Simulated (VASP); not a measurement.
# S (Im-3m) in VASP: further runs

The runs below take S through single point, relaxation of cell and atoms, with PBEsol.

All numbers are computed with VASP 6.6.1; they aren't measurements. Logs are shortened: lines on timing, memory, paths and dates and some standing lists are left out, and cuts for length are marked.

### Step 1. The cell of the first run

It takes space group Im-3m (No. 229, cubic). Conventional cell: a = 3.098 Å, b = 3.098 Å, c = 3.098 Å, α = 90.00°, β = 90.00°, γ = 90.00°. S (site symmetry m-3m) has 14 S at 2.68 to 3.10 Å within 3.5 Å.

This isn't the form of S at room conditions, which is orthorhombic, of S8 rings.

### Step 2. Single point, PBEsol

INCAR

```
PREC = Accurate ; ENCUT = 520
EDIFF = 1E-6 ; ISMEAR = 0
SIGMA = 0.1 ; LREAL = False
LASPH = True ; NELM = 100
ALGO = Normal ; ISIF = 2
LWAVE = False ; LCHARG = False
GGA = PS ; NBANDS = 9
```

KPOINTS

```
Automatic mesh
0
Gamma
  18 18 18
```

POSCAR

```
S
1.0
   -1.5490586650      1.5490586650      1.5490586650
    1.5490586650     -1.5490586650      1.5490586650
    1.5490586650      1.5490586650     -1.5490586650
S
1
Direct
    0.0000000000      0.0000000000      0.0000000000
```

Potentials or basis: VASP PAW PBE potentials, release 64 (S).

Run with:

```console
> cat potpaw_PBE.64/S/POTCAR > POTCAR
> mpirun -np 1 vasp_std > vasp.out
```

OUTCAR:

```text
PREC = Accurate
   ENCUT = 520
   EDIFF = 1E-6
   ISMEAR = 0
   LREAL = False
   LASPH = True
   NELM = 100
   ISIF = 2
   GGA = PS

 ion  position               nearest neighbor table
   1  0.000  0.000  0.000-

  LATTYP: Found a body centered cubic cell.
 ALAT       =     3.0981173300

  Lattice vectors:

 A1 = (  -1.5490586650,   1.5490586650,   1.5490586650)
 A2 = (   1.5490586650,  -1.5490586650,   1.5490586650)
 A3 = (   1.5490586650,   1.5490586650,  -1.5490586650)

Analysis of symmetry for initial positions (statically):
=====================================================================
 Subroutine PRICEL returns:
 Original cell was already a primitive cell.

 Routine SETGRP: Setting up the symmetry group for a
 body centered cubic supercell.

 Subroutine GETGRP returns: Found 48 space group operations
 (whereof 48 operations were pure point group operations)
 out of a pool of 48 trial point group operations.

The static configuration has the point symmetry O_h .

Analysis of symmetry for dynamics (positions and initial velocities):
=====================================================================
 Subroutine PRICEL returns:
 Original cell was already a primitive cell.

 Routine SETGRP: Setting up the symmetry group for a
 body centered cubic supercell.

 Subroutine GETGRP returns: Found 48 space group operations
 (whereof 48 operations were pure point group operations)
 out of a pool of 48 trial point group operations.

The dynamic configuration has the point symmetry O_h .

 Subroutine INISYM returns: Found 48 space group operations
 (whereof 48 operations are pure point group operations),
 and found     1 'primitive' translations

----------------------------------------------------------------------------------------

                                     Primitive cell

  volume of cell :      14.8684

  direct lattice vectors                    reciprocal lattice vectors
    -1.549058665  1.549058665  1.549058665     0.000000000  0.322776672  0.322776672
     1.549058665 -1.549058665  1.549058665     0.322776672  0.000000000  0.322776672
     1.549058665  1.549058665 -1.549058665     0.322776672  0.322776672  0.000000000

  length of vectors
     2.683048312  2.683048312  2.683048312     0.456475147  0.456475147  0.456475147

  position of ions in fractional coordinates (direct lattice)
[... 77 lines left out ...]
   EDIFF  = 0.1E-05   stopping-criterion for ELM
   LREAL  =      F    real-space projection
   EDIFFG = 0.1E-04   stopping-criterion for IOM
   NSW    =      0    number of steps for IOM
   IBRION =     -1    ionic relax: 0-MD 1-quasi-New 2-CG
   NFREE  =      0    steps in history (QN), initial steepest desc. (CG)
   ISIF   =      2    stress and relaxation
   ISYM   =      2    0-nonsym 1-usesym 2-fastsym
   POTIM  = 0.5000    time-step for ionic-motion
   TEBEG  =    0.0;   TEEND  =   0.0 temperature during run
   PSTRESS=    0.0 pullay stress
   NELECT =       6.0000    total number of electrons
   NUPDOWN=      -1.0000    fix difference up-down
   EMIN   =  10.00;   EMAX   =-10.00  energy-range for DOS
   EFERMI =   0.00;   METHOD = LEGACY
   ISMEAR =     0;   SIGMA  =   0.10  broadening in eV -4-tet -1-fermi 0-gaus
   EFERMI_NEDOS =   21; number of points for ismear=-14 and -15
   IALGO  =     38    algorithm
   IMIX   =      4    mixing-type and parameters
     AMIX     =   0.40;   BMIX     =  1.00
     AMIX_MAG =   1.60;   BMIX_MAG =  1.00
  volume/ion in A,a.u.               =      14.87       100.34
  Fermi-wavevector in a.u.,A,eV,Ry     =   1.209773  2.286140 19.912831  1.463552
  Thomas-Fermi vector in A             =   2.345341
   LORBIT       =      0    0 simple, 1 ext, 2 COOP (PROOUT), +10 PAW based schemes
   GGA     = PS    functional components
   LHFCALC =     F    Hartree Fock is set to
   AEXX    =    0.0000 exact exchange contribution
   IVDW    =     0    specifies the selected vdW correction
   LEPSILON=     F    determine dielectric tensor
   LRPA    =     F    only Hartree local field effects (RPA)
 non-spin polarized calculation
 Gauss-broadening in eV      SIGMA  =   0.10
  energy-cutoff  :      520.00
  volume of cell :       14.87
 maximum number of plane-waves:       418
   NGX =  9   NGY =  9   NGZ =  9

 number of electron       6.0000003 magnetization

 Free energy of the ion-electron system (eV)
  ---------------------------------------------------
  ext. energy  EPLUGINS =         0.00000000
  ---------------------------------------------------
  free energy    TOTEN  =        -3.51089936 eV

  energy without entropy =       -3.50809041  energy(sigma->0) =       -3.50949488

 E-fermi :   8.4763     XC(G=0): -11.5946

 val. band max:        8.4456137499   @ k =   0.2778   0.1111   0.1111
 cond. band min:       8.4836763454   @ k =   0.1111   0.0556   0.0556
 fundamental gap:      0.0380625954
 Fermi energy:         8.4762707527

 k-point     1 :       0.0000    0.0000    0.0000
  band No.  band energies     occupation
      1      -9.0278      2.00000
      2      11.9411      0.00000
      3      11.9411      0.00000
      4      11.9411      0.00000
      5      20.8189      0.00000
      6      20.8189      0.00000
      7      20.8189      0.00000
      8      23.8573      0.00000
      9      24.6303      0.00000
[... 265 lines left out ...]
 k-point    24 :       0.3889    0.1111    0.0000
  band No.  band energies     occupation
      1      -4.3186      2.00000
      2       1.2180      2.00000
      3       7.4793      2.00000
      4      10.2386      0.00000
      5      16.8102      0.00000
      6      18.3224      0.00000
      7      25.1485      0.00000
      8      26.8577      0.00000
      9      30.7662      0.00000

 [... further k-points ...]

------------------------ aborting loop because EDIFF is reached ----------------------------------------

  FORCE on cell =-STRESS in cart. coord.  units (eV):
  Direction    XX          YY          ZZ          XY          YZ          ZX
  --------------------------------------------------------------------------------------
  -------------------------------------------------------------------------------------
  Total        0.0091473      0.0091473      0.0091473      0.0000000      0.0000000     -0.0000000
  in kB        0.9856893      0.9856893      0.9856893      0.0000000      0.0000000     -0.0000000
  external PRESSURE =       0.9856893 kB  Pullay stress =       0.0000000 kB

 VOLUME and BASIS-vectors are now :
 -----------------------------------------------------------------------------
  energy-cutoff  :      520.00
  volume of cell :       14.87
      direct lattice vectors                 reciprocal lattice vectors
    -1.549058665  1.549058665  1.549058665     0.000000000  0.322776672  0.322776672
     1.549058665 -1.549058665  1.549058665     0.322776672  0.000000000  0.322776672
     1.549058665  1.549058665 -1.549058665     0.322776672  0.322776672  0.000000000

 POSITION                                       TOTAL-FORCE (eV/Angst)
 -----------------------------------------------------------------------------------
      0.00000      0.00000      0.00000         0.000000      0.000000     -0.000000
 -----------------------------------------------------------------------------------
    total drift:                                0.000000      0.000000     -0.000000

  FREE ENERGIE OF THE ION-ELECTRON SYSTEM (eV)
  ---------------------------------------------------
  free  energy   TOTEN  =        -3.5108993566 eV

  energy  without entropy=       -3.5080904070  energy(sigma->0) =       -3.50949488
```

OSZICAR:

```text
N       E                     dE             d eps       ncg     rms          rms(c)
DAV:   1     0.668511331208E+01    0.66851E+01   -0.29336E+03  3654   0.558E+02
DAV:   2    -0.326910437470E+01   -0.99542E+01   -0.95416E+01  5124   0.755E+01
DAV:   3    -0.351328103156E+01   -0.24418E+00   -0.23462E+00  4028   0.962E+00
DAV:   4    -0.351400540883E+01   -0.72438E-03   -0.72432E-03  4635   0.596E-01
DAV:   5    -0.351400661173E+01   -0.12029E-05   -0.12044E-05  4153   0.212E-02    0.908E+00
DAV:   6    -0.351126671998E+01    0.27399E-02   -0.42439E-03  3780   0.351E-01    0.544E+00
DAV:   7    -0.351098827668E+01    0.27844E-03   -0.64617E-03  3684   0.443E-01    0.148E-01
DAV:   8    -0.351089881078E+01    0.89466E-04   -0.35437E-04  3671   0.104E-01    0.192E-02
DAV:   9    -0.351089935660E+01   -0.54582E-06   -0.24914E-06  4124   0.127E-02
   1 F= -.35108994E+01 E0= -.35094949E+01  d E =-.280895E-02
```

stdout:

```text
POSCAR found type information on POSCAR S
 POSCAR found :  1 types and       1 ions
 scaLAPACK will be used
 -----------------------------------------------------------------------------
|                                                                             |
|                                                                             |
|     You enforced a specific xc type in the INCAR file but a different       |
|     I HOPE YOU KNOW WHAT YOU ARE DOING!                                     |
|                                                                             |
 -----------------------------------------------------------------------------

 LDA part: xc-table for (Slater+PW92), standard interpolation
 POSCAR, INCAR and KPOINTS ok, starting setup
 FFT: planning ... GRIDC
 FFT: planning ... GRID_SOFT
 FFT: planning ... GRID
 WAVECAR not read
 entering main loop
```

Run time: 16 s. Hardware: 1 thread of AMD EPYC 7R13, shared host; peak memory 0.1 GiB.

What came out:

- Free energy: -3.5109 eV
- Pressure: 0.1 GPa
- Band gap on the k mesh: zero (bands 3 and 4 overlap by 7.33 eV)

Levels at points of the mesh, in eV from the Fermi level:
```
           k point  band 1  band 2  band 3  band 4  band 5  band 6
(0.00, 0.00, 0.00)  -17.50    3.46    3.46    3.46   12.34   12.34
(0.50, 0.00, 0.00)  -12.62   -7.99    0.08    2.49    7.56    8.14
(0.50, 0.50, 0.50)   -9.03   -3.78   -3.78   -3.78    3.56    3.56
```

Caveat: the PAW data sets were made with another functional, which shifts forces and pressure a little.

### Step 3. Relaxation of cell and atoms, PBEsol

This run uses another cell than the first one, of 14.83 Å³/atom.

INCAR

```
ALGO     = Normal         # electronic algorithm
EDIFF    = 1E-6           # SCF threshold, eV
EDIFFG   = -0.005         # ionic threshold
ENCUT    = 600            # plane-wave cutoff, eV
GGA      = PS             # functional
IBRION   = 2              # ionic algorithm
ISIF     = 3              # what is computed and relaxed
ISMEAR   = 0              # smearing method
LASPH    = True           # aspherical terms in the spheres
LCHARG   = False          # write CHGCAR
LREAL    = False          # projectors in reciprocal space
LWAVE    = False          # write WAVECAR
NELM     = 60             # most SCF steps
NSW      = 100            # ionic steps
PREC     = Accurate       # precision mode
SIGMA    = 0.1            # smearing width, eV
```

KPOINTS

```
k-points
0
Gamma
  18 18 18
```

POSCAR

```
S
1.0
   -1.5476499850      1.5476499850      1.5476499850
    1.5476499850     -1.5476499850      1.5476499850
    1.5476499850      1.5476499850     -1.5476499850
S
1
Direct
    0.0000000000      0.0000000000      0.0000000000
```

Potentials or basis: VASP PAW PBE potentials, release 64 (S).

Run with:

```console
> cat potpaw_PBE.64/S/POTCAR > POTCAR
> mpirun -np 1 vasp_std > vasp.out
```

Run time: 42 s. Hardware: 1 thread of AMD EPYC 7R13, shared host; peak memory 0.12 GiB.

It converged, with:

```
Free energy                           : -3.5112 eV
Relaxed volume                        : 14.89 Å³/atom
Relaxed cell                          : a = 2.684 Å, b = 2.684 Å, c = 2.684 Å, α = 109.47°, β = 109.47°, γ = 109.47°
Space group after relaxing (to 0.1 Å) : Im-3m (No. 229)
Energy gained by relaxing             : 0.1 meV/atom
Ionic steps                           : 3
Pressure after relaxing               : 0.0 GPa
Band gap on the k mesh                : zero (bands 3 and 4 overlap by 7.32 eV)
```

Final structure:
```
S
1.0
    -1.54986    1.54986    1.54986
     1.54986   -1.54986    1.54986
     1.54986    1.54986   -1.54986
S
1
Cartesian
  0.0000 0.0000 0.0000
```

Levels at points of the mesh, in eV from the Fermi level:
| k point | band 1 | band 2 | band 3 | band 4 | band 5 | band 6 |
| --- | --- | --- | --- | --- | --- | --- |
| (0.00, 0.00, 0.00) | -17.49 | 3.46 | 3.46 | 3.46 | 12.34 | 12.34 |
| (0.50, 0.00, 0.00) | -12.61 | -7.97 | 0.08 | 2.49 | 7.56 | 8.14 |
| (0.50, 0.50, 0.50) | -9.03 | -3.78 | -3.78 | -3.78 | 3.57 | 3.57 |

Caveat: the PAW data sets were made with another functional, which shifts forces and pressure a little.
